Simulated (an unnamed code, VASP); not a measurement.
# Two plane-wave programs on Ag

```
Ag
1.0
     1.43322    0.82747    2.33521
    -1.43322    0.82747    2.33521
     0.00000   -1.65494    2.33521
Ag
1
Direct
  0.00000 0.00000 0.00000
```

Alike in both runs: functional PBEsol; k mesh 9 × 9 × 9; occupations gaussian, width 0.1 eV; no spin polarisation.

The unnamed code relaxed the structure, and its values are those at the end. VASP's run is a single point on that final structure, the one shown.

|  | VASP | unnamed code |
| --- | --- | --- |
| version | VASP 6.6.1 | unnamed code |
| potentials or method | VASP PAW PBE potentials, release 64 (Ag), cutoff 500 eV | scalar-relativistic, plane waves, PAW |
| valence electrons in the cell | 11 | 19 |

|  | VASP | unnamed code | unnamed code less VASP |
| --- | --- | --- | --- |
| gap on the k mesh at the Fermi level (eV) | none | none | - |
| pressure (GPa) | -0.1 | 0.1 | +0.19 |

VASP's potentials were made for PBE, not for PBEsol. A gap of «none» marks a metal or a gap that the smearing closes. The functional is the same, so the differences come from potentials, cutoffs and numerics. VASP's potentials hold 11 valence electrons a cell and the unnamed code's 19, so a difference there can come from the potentials and not from the codes.
